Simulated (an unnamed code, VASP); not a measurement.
# One calculation of GaAs, two programs

The input POSCAR:

```
GaAs
1.0
    0.0000000000      2.8330850947      2.8330850947
    2.8330850947      0.0000000000      2.8330850947
    2.8330850947      2.8330850947      0.0000000000
Ga As
1 1
Direct
    0.0000000000      0.0000000000      0.0000000000
    0.2500000000      0.2500000000      0.2500000000
```

INCAR.step1

```
SYSTEM = GaAs
PREC = Accurate ; ENCUT = 520
EDIFF = 1E-5 ; ISMEAR = 0
SIGMA = 0.01 ; LREAL = .FALSE.
LASPH = .TRUE. ; NELM = 80
ALGO = Normal ; ISIF = 2
LWAVE = .TRUE. ; LCHARG = .FALSE.
NBANDS = 16 ; GGA = PE
```

Contents of INCAR.step2:

```
SYSTEM = GaAs
PREC = Accurate ; ENCUT = 520
EDIFF = 1E-6 ; ISMEAR = 0
SIGMA = 0.01 ; LREAL = .FALSE.
LASPH = .TRUE. ; NELM = 80
ALGO = Normal ; ISIF = 2
LWAVE = .FALSE. ; LCHARG = .FALSE.
GGA = PE ; LHFCALC = .TRUE.
AEXX = 0.75 ; HFSCREEN = 0.5
PRECFOCK = Normal ; NBANDS = 16
ISTART = 1
```

KPOINTS

```
Automatic mesh
0
G
  4 4 4
  0 0 0
```

Input for the unnamed code:

```yaml
crystal:
  lattice:
    - [0.0, 2.8330850947, 2.8330850947]
    - [2.8330850947, 0.0, 2.8330850947]
    - [2.8330850947, 2.8330850947, 0.0]
  atoms:
    - { symbol: Ga, position: [0.0, 0.0, 0.0] }
    - { symbol: As, position: [0.25, 0.25, 0.25] }
kpoints:
  mp_grid: { grid: [4, 4, 4] }
hamiltonian:
  xc: { exchange: pbe, correlation: pbe, exx: { coeff: 0.75, omega: 0.5 } }
scf:
  occupations: { method: fixed }
  n_extra_bands: 4
output:
  forces: true
  stress: true
  eigenvalues: true
```

Alike in both runs: task single point; functional PBE-based screened hybrid with a share of 0.75 of exact exchange and HFSCREEN = 0.5; k mesh 4 × 4 × 4; no spin polarisation.

```csv
,VASP,unnamed code
version,VASP 6.6.1,unnamed code
potentials or method,"VASP PAW PBE potentials, release 64 (Ga_d, As)",plane waves
plane-wave cutoff (eV),520,420
occupations,"gaussian, width 0.01 eV",fixed
valence electrons in the cell,18,28
```

|  | VASP | unnamed code | unnamed code less VASP |
| --- | --- | --- | --- |
| gap on the k mesh at the Fermi level (eV) | 2.12 | 2.14 | +0.016 |
| pressure (GPa) | -1.0 | -0.1 | +0.92 |

VASP's potentials were made for PBE, not for PBE-based screened hybrid. VASP's potentials hold 18 valence electrons a cell and the unnamed code's 28, so a difference there can come from the potentials and not from the codes. The unnamed code's warnings: stress exchange threshold loose, stress scf threshold loose.

The k mesh is coarse, so the values compare programs but aren't converged.

Time and hardware:

- unnamed code: 12 s of wall time on 4 threads of an Arm Neoverse N1, started by `dft run input.yaml --threads 4 --pin off --max-ram 3686MiB --backend cpu --events-out ev --progress --plain --runs-dir out`.

Each time is that of a single run on a shared host, so it is rough. A run may also have computed things that aren't shown. The unnamed code was a development build. These times show the scale of the cost.
